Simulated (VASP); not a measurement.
# Be (Im-3m) in VASP: further runs, part 3 of 3

VASP 6.6.1. The steps go on from the part before.

## (6) Electric field gradients, PBE (8.13 Å³/atom)

This run uses another cell than the first one, of 8.13 Å³/atom.

INCAR

```
SYSTEM = Be
PREC = Accurate
ENCUT = 520
EDIFF = 1E-8
ISMEAR = -1
SIGMA = 0.05
LREAL = .FALSE.
LASPH = .TRUE.
NELM = 60
ALGO = Normal
ISIF = 2
LWAVE = .FALSE.
LCHARG = .FALSE.
GGA = PE
LEFG = .TRUE.
NBANDS = 7
```

KPOINTS

```
regular mesh
0
G
  20 20 20
  0 0 0
```

POSCAR

```
Be
1.0
   -1.2666876287      1.2666876287      1.2666876287
    1.2666876287     -1.2666876287      1.2666876287
    1.2666876287      1.2666876287     -1.2666876287
Be
1
Direct
    0.0000000000      0.0000000000      0.0000000000
```

Potentials or basis: VASP PAW PBE potentials, release 64 (Be).

The run is started by

```sh
> cat potpaw_PBE.64/Be/POTCAR > POTCAR
> mpirun -np 1 vasp_std > vasp.out
```

OUTCAR:

```text
SYSTEM = Be
   PREC = Accurate
   ENCUT = 520
   EDIFF = 1E-8
   ISMEAR = -1
   LREAL = .FALSE.
   LASPH = .TRUE.
   NELM = 60
   ISIF = 2
   GGA = PE

 ion  position               nearest neighbor table
   1  0.000  0.000  0.000-

  LATTYP: Found a body centered cubic cell.
 ALAT       =     2.5333752574

  Lattice vectors:

 A1 = (  -1.2666876287,   1.2666876287,   1.2666876287)
 A2 = (   1.2666876287,  -1.2666876287,   1.2666876287)
 A3 = (   1.2666876287,   1.2666876287,  -1.2666876287)

Analysis of symmetry for initial positions (statically):
=====================================================================
 Subroutine PRICEL returns:
 Original cell was already a primitive cell.

 Routine SETGRP: Setting up the symmetry group for a
 body centered cubic supercell.

 Subroutine GETGRP returns: Found 48 space group operations
 (whereof 48 operations were pure point group operations)
 out of a pool of 48 trial point group operations.

The static configuration has the point symmetry O_h .

Analysis of symmetry for dynamics (positions and initial velocities):
=====================================================================
 Subroutine PRICEL returns:
 Original cell was already a primitive cell.

 Routine SETGRP: Setting up the symmetry group for a
 body centered cubic supercell.

 Subroutine GETGRP returns: Found 48 space group operations
 (whereof 48 operations were pure point group operations)
 out of a pool of 48 trial point group operations.

The dynamic configuration has the point symmetry O_h .

 Subroutine INISYM returns: Found 48 space group operations
 (whereof 48 operations are pure point group operations),
 and found     1 'primitive' translations

----------------------------------------------------------------------------------------

                                     Primitive cell

  volume of cell :       8.1296

  direct lattice vectors                    reciprocal lattice vectors
    -1.266687629  1.266687629  1.266687629     0.000000000  0.394730310  0.394730310
     1.266687629 -1.266687629  1.266687629     0.394730310  0.000000000  0.394730310
     1.266687629  1.266687629 -1.266687629     0.394730310  0.394730310  0.000000000

  length of vectors
     2.193967330  2.193967330  2.193967330     0.558232957  0.558232957  0.558232957

  position of ions in fractional coordinates (direct lattice)
     0.000000000  0.000000000  0.000000000

  ion indices of the primitive-cell ions
   primitive index   ion index
                 1           1

----------------------------------------------------------------------------------------

 KPOINTS: regular mesh

Automatic generation of k-mesh.
 Grid dimensions read from file:
 generate k-points for:   20   20   20

 Generating k-lattice:

[... 64 lines left out ...]
   NSW    =      0    number of steps for IOM
   IBRION =     -1    ionic relax: 0-MD 1-quasi-New 2-CG
   NFREE  =      0    steps in history (QN), initial steepest desc. (CG)
   ISIF   =      2    stress and relaxation
   ISYM   =      2    0-nonsym 1-usesym 2-fastsym
   POTIM  = 0.5000    time-step for ionic-motion
   TEBEG  =    0.0;   TEEND  =   0.0 temperature during run
   PSTRESS=    0.0 pullay stress
   NELECT =       2.0000    total number of electrons
   NUPDOWN=      -1.0000    fix difference up-down
   EMIN   =  10.00;   EMAX   =-10.00  energy-range for DOS
   EFERMI =   0.00;   METHOD = LEGACY
   ISMEAR =    -1;   SIGMA  =   0.05  broadening in eV -4-tet -1-fermi 0-gaus
   EFERMI_NEDOS =   21; number of points for ismear=-14 and -15
   IALGO  =     38    algorithm
   IMIX   =      4    mixing-type and parameters
     AMIX     =   0.40;   BMIX     =  1.00
     AMIX_MAG =   1.60;   BMIX_MAG =  1.00
  volume/ion in A,a.u.               =       8.13        54.86
  Fermi-wavevector in a.u.,A,eV,Ry     =   1.025798  1.938478 14.316895  1.052262
  Thomas-Fermi vector in A             =   2.159657
   LORBIT       =      0    0 simple, 1 ext, 2 COOP (PROOUT), +10 PAW based schemes
   GGA     = PE    functional components
   LHFCALC =     F    Hartree Fock is set to
   AEXX    =    0.0000 exact exchange contribution
   IVDW    =     0    specifies the selected vdW correction
   LEPSILON=     F    determine dielectric tensor
   LRPA    =     F    only Hartree local field effects (RPA)
 non-spin polarized calculation
  energy-cutoff  :      520.00
  volume of cell :        8.13
 maximum number of plane-waves:       236
   NGX =  9   NGY =  9   NGZ =  9

 number of electron       2.0000000 magnetization

 Free energy of the ion-electron system (eV)
  ---------------------------------------------------
  ext. energy  EPLUGINS =         0.00000000
  ---------------------------------------------------
  free energy    TOTEN  =        -3.66379036 eV

  energy without entropy =       -3.66262467  energy(sigma->0) =       -3.66320752

 E-fermi :   7.6469     XC(G=0): -10.5212

 val. band max:        7.6303238522   @ k =  -0.3500  -0.4000   0.0500
 cond. band min:       7.6687673704   @ k =   0.3000   0.2500   0.1500
 fundamental gap:      0.0384435182
 Fermi energy:         7.6468567863

 k-point     1 :       0.0000    0.0000    0.0000
  band No.  band energies     occupation
      1      -4.3998      2.00000
      2      26.4759      0.00000
      3      26.4759      0.00000
      4      26.4759      0.00000
      5      37.7126      0.00000
      6      37.7126      0.00000
      7      37.7126      0.00000
[... 221 lines left out ...]
 k-point    24 :       0.2500    0.1000   -0.0000
  band No.  band energies     occupation
      1      -1.0279      2.00000
      2      15.0164      0.00000
      3      19.7872      0.00000
      4      22.5406      0.00000
      5      31.7377      0.00000
      6      32.6444      0.00000
      7      39.3878      0.00000

 [... further k-points ...]

------------------------ aborting loop because EDIFF is reached ----------------------------------------

  FORCE on cell =-STRESS in cart. coord.  units (eV):
  Direction    XX          YY          ZZ          XY          YZ          ZX
  --------------------------------------------------------------------------------------
  -------------------------------------------------------------------------------------
  Total       -0.2254642     -0.2254642     -0.2254642     -0.0000000     -0.0000000      0.0000000
  in kB      -44.4344301    -44.4344301    -44.4344301     -0.0000000     -0.0000000      0.0000000
  external PRESSURE =     -44.4344301 kB  Pullay stress =       0.0000000 kB

 VOLUME and BASIS-vectors are now :
 -----------------------------------------------------------------------------
  energy-cutoff  :      520.00
  volume of cell :        8.13
      direct lattice vectors                 reciprocal lattice vectors
    -1.266687629  1.266687629  1.266687629     0.000000000  0.394730310  0.394730310
     1.266687629 -1.266687629  1.266687629     0.394730310  0.000000000  0.394730310
     1.266687629  1.266687629 -1.266687629     0.394730310  0.394730310  0.000000000

 POSITION                                       TOTAL-FORCE (eV/Angst)
 -----------------------------------------------------------------------------------
      0.00000      0.00000      0.00000        -0.000000      0.000000     -0.000000
 -----------------------------------------------------------------------------------
    total drift:                                0.000000      0.000000      0.000000

  FREE ENERGIE OF THE ION-ELECTRON SYSTEM (eV)
  ---------------------------------------------------
  free  energy   TOTEN  =        -3.6637903640 eV

  energy  without entropy=       -3.6626246702  energy(sigma->0) =       -3.66320752

 Electric field gradients (V/A^2)
---------------------------------------------------------------------
 ion       V_xx      V_yy      V_zz      V_xy      V_xz      V_yz
---------------------------------------------------------------------
   1       0.000    -0.000    -0.000     0.000     0.000     0.000
---------------------------------------------------------------------

 Electric field gradients after diagonalization (V/A^2)
 (convention: |V_zz| > |V_xx| > |V_yy|)
----------------------------------------------------------------------
 ion       V_xx      V_yy      V_zz     asymmetry (V_yy - V_xx)/ V_zz
----------------------------------------------------------------------
   1      -0.000    -0.000     0.000       0.000
----------------------------------------------------------------------

           NMR quadrupolar parameters

 Cq : quadrupolar parameter    Cq=e*Q*V_zz/h
 eta: asymmetry parameters     (V_yy - V_xx)/ V_zz
 Q  : nuclear electric quadrupole moment in mb (millibarn)
----------------------------------------------------------------------
 ion       Cq(MHz)       eta       Q (mb)
----------------------------------------------------------------------
   1       0.000       0.000       1.000
----------------------------------------------------------------------
```

OSZICAR:

```text
N       E                     dE             d eps       ncg     rms          rms(c)
DAV:   1    -0.246892739486E+01   -0.24689E+01   -0.11383E+03  3857   0.237E+02
DAV:   2    -0.368924760035E+01   -0.12203E+01   -0.11755E+01  5040   0.253E+01
DAV:   3    -0.369096640662E+01   -0.17188E-02   -0.17186E-02  3969   0.855E-01
DAV:   4    -0.369096671295E+01   -0.30633E-06   -0.30614E-06  5572   0.118E-02
DAV:   5    -0.369096671266E+01    0.28844E-09   -0.38474E-10  4011   0.516E-05    0.759E-01
DAV:   6    -0.367164401830E+01    0.19323E-01   -0.19877E-03  4011   0.425E-01    0.466E-01
DAV:   7    -0.366381467724E+01    0.78293E-02   -0.20098E-03  3843   0.447E-01    0.183E-02
DAV:   8    -0.366379021956E+01    0.24458E-04   -0.84719E-06  4102   0.254E-02    0.608E-03
DAV:   9    -0.366379051157E+01   -0.29200E-06   -0.87392E-07  4333   0.663E-03    0.247E-04
DAV:  10    -0.366379045702E+01    0.54546E-07   -0.12561E-09  3976   0.376E-04    0.163E-04
DAV:  11    -0.366379036475E+01    0.92274E-07   -0.25631E-09  3311   0.459E-04    0.433E-06
DAV:  12    -0.366379036404E+01    0.70447E-09   -0.32046E-11  1974   0.324E-05
   1 F= -.36637904E+01 E0= -.36632075E+01  d E =-.116569E-02
```

It took 8.3 s on 1 thread of Intel Xeon 8259CL, shared host; peak memory 0.12 GiB.

Results:

| Quantity | Value |
| --- | --- |
| Free energy | -3.6638 eV |
| Pressure | -4.4 GPa |
| Band gap on the k mesh | zero (bands 1 and 2 overlap by 5.12 eV) |
| Largest electric field gradient by atom | zero within the noise of the run |

Caveat: the cell stands under tension.

## (7) Overview

```csv
cell,gap on the mesh (eV),pressure (GPa)
"a = 2.136 Å, angles 109.5°, 1 atom",none,5.6
"a = 2.151 Å, angles 109.5°, 1 atom",none,2.7
"a = 2.165 Å, angles 109.5°, 1 atom",none,0.1
"a = 2.180 Å, angles 109.5°, 1 atom",none,-2.3
"a = 2.194 Å, angles 109.5°, 1 atom",none,-4.4
```

Alike in all rows: task electric field gradients; level PBE; potentials or basis VASP PAW PBE potentials, release 64 (Be); no spin polarisation; k mesh 20 × 20 × 20; cutoff (eV) 520; smearing fermi-dirac 0.05 eV.

Caveats: the cell stands under pressure (at least some runs); the cell stands under tension (at least some runs).

Total energies depend on the potentials used, so only differences within one code and one set of settings carry meaning.
